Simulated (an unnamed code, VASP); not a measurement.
Two plane-wave programs on GaAs5

Contents of INCAR:

```
SYSTEM = GaAs5
  PREC = Accurate
  ENCUT = 520
  EDIFF = 1E-6
  ISMEAR = 0
  SIGMA = 0.1
  LREAL = .False.
  LASPH = .True.
  NELM = 100
  ALGO = Normal
  ISIF = 2
  LWAVE = .False.
  LCHARG = .False.
  GGA = PE
  NBANDS = 28
```

KPOINTS

```
regular mesh
0
Gamma
  12 12 6
  0 0 0
```

Contents of POSCAR:

```
GaAs5
1.0
    4.9248803948      0.0000000000      0.0000000000
   -2.4624401974      4.2650715325      0.0000000000
    0.0000000000      0.0000000000      5.9169747743
Ga As
1 5
Direct
    0.0000000000      0.0000000000      0.0000000000
    0.3333333333      0.6666666667      0.7137177327
    0.3333333333      0.6666666667      0.2862822673
    0.6666666667      0.3333333333      0.2862822673
    0.6666666667      0.3333333333      0.7137177327
    0.0000000000      0.0000000000      0.5000000000
```

Input for the unnamed code:

```yaml
crystal:
  lattice:
    - [4.9248803948, 0.0, 0.0]
    - [-2.4624401974, 4.2650715325, 0.0]
    - [0.0, 0.0, 5.9169747743]
  atoms:
    - { symbol: Ga, position: [0.0, 0.0, 0.0] }
    - { symbol: As, position: [0.3333333333, 0.6666666667, 0.7137177327] }
    - { symbol: As, position: [0.3333333333, 0.6666666667, 0.2862822673] }
    - { symbol: As, position: [0.6666666667, 0.3333333333, 0.2862822673] }
    - { symbol: As, position: [0.6666666667, 0.3333333333, 0.7137177327] }
    - { symbol: As, position: [0.0, 0.0, 0.5] }
basis:
  ecutwfc: 420
kpoints:
  mp_grid: { grid: [12, 12, 6] }
  band_path:
    path:
      - [[0.0, 0.0, 0.0], [0.5, 0.0, 0.0], [0.33333333, 0.33333333, 0.0], [0.0, 0.0, 0.0], [0.0, 0.0, 0.5], [0.5, 0.0, 0.5], [0.33333333, 0.33333333, 0.5], [0.0, 0.0, 0.5]]
      - [[0.5, 0.0, 0.5], [0.5, 0.0, 0.0]]
      - [[0.33333333, 0.33333333, 0.5], [0.33333333, 0.33333333, 0.0]]
    npoints: 14
hamiltonian:
  xc: pbe
scf:
  occupations: { method: gaussian, width: 0.1 }
  n_extra_bands: 15
output:
  forces: true
  stress: true
  eigenvalues: true
  populations: true
  dos: { projected: true, de: 0.02, nscf_kmesh: { grid: [15, 15, 8] } }
  bader: true
  write_density: true
  write_potential: true
  elf: true
  volumetric_format: npy
```

Alike in both runs: task single point; functional PBE; k mesh 12 × 12 × 6; occupations gaussian, width 0.1 eV; no spin polarisation.

```csv
,VASP,unnamed code
version,VASP 6.6.1,unnamed code
potentials or method,"VASP PAW PBE potentials, release 64 (Ga_d, As)","scalar-relativistic, plane waves, PAW"
plane-wave cutoff (eV),520,420
valence electrons in the cell,38,88
```

|  | VASP | unnamed code | unnamed code less VASP |
| --- | --- | --- | --- |
| gap on the k mesh at the Fermi level (eV) | none | none | - |
| pressure (GPa) | 0.1 | 0.0 | -0.12 |
| traceless stress, the component that is largest in VASP (GPa) | 0.07 | -0.03 | -0.106 |
| rms of the force components (eV/Å) | 0.013 | 0.001 | -0.0119 |

Atom by atom the forces differ by 0.014 eV/Å (rms over components). A gap of «none» marks a metal or a gap that the smearing closes. VASP's potentials hold 38 valence electrons a cell and the unnamed code's 88, so a difference there can come from the potentials and not from the codes.

Time and hardware:

- unnamed code: 143 s of wall time on 1 thread of an Intel Xeon Platinum 8259CL (Skylake/Cascade Lake), started by `dft run input.yaml --threads 1 --pin off --max-ram 2560MiB --backend cpu --events-out ev --progress --plain --runs-dir out`.

Each time is that of a single run on a shared host, so it is rough. A run may also have computed things that aren't shown. The unnamed code was a development build.
